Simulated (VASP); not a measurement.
**NbCrC3: single point with PBE**

The system is NbCrC3.

```
Nb Cr C
1.0
     3.72330    0.00000    0.00000
     0.00000    3.72330    0.00000
     0.00000    0.00000    3.72330
Nb Cr C
1 1 3
Direct
  0.00000 0.00000 0.00000
  0.50000 0.50000 0.50000
  0.00000 0.50000 0.50000
  0.50000 0.00000 0.50000
  0.50000 0.50000 0.00000
```

The cell was built from a structure type or drawn by symmetry, and may not be a known phase.

* Program: VASP 6.6.1
* Task: single point
* Functional: PBE
* Potentials or basis: VASP PAW PBE potentials, release 64 (Nb_sv, Cr_pv, C)
* Cutoff: 520 eV
* k mesh: 10 × 10 × 10
* Occupations: gaussian, width 0.1 eV
* Spin: no spin polarisation
* Dipole correction: no
* Further INCAR settings: ALGO = Normal; EDIFF = 1e-07; NBANDS = 26

```
Pressure               : -0.2 GPa
Band gap on the k mesh : zero (an odd number of electrons rules out a gap without spin polarisation)
```

Levels at points of the mesh, in eV from the Fermi level:
```csv
k point,band 16,band 17,band 18,band 19,band 20,band 21,band 22,band 23
"(0.00, 0.00, 0.00)",-1.86,-1.06,-1.06,-0.16,-0.16,-0.16,0.73,0.73
"(0.50, 0.00, 0.00)",-3.88,-1.89,-1.26,0.00,0.65,0.65,0.91,2.52
"(0.50, 0.50, 0.00)",-1.25,-1.23,-1.23,-0.14,-0.02,0.76,0.76,1.42
"(0.50, 0.50, 0.50)",-4.98,0.90,0.90,1.54,1.54,1.54,1.89,1.89
```

Wall time 94 s on 1 thread of Intel(R) Xeon(R) Platinum 8259CL CPU @ 2.50GHz (Skylake/Cascade Lake) (shared host), peak memory 0.21 GiB.

Caveat: the run has no spin polarisation. Spin polarisation is off, so any magnetic state and its effect on volume and gap are missing.
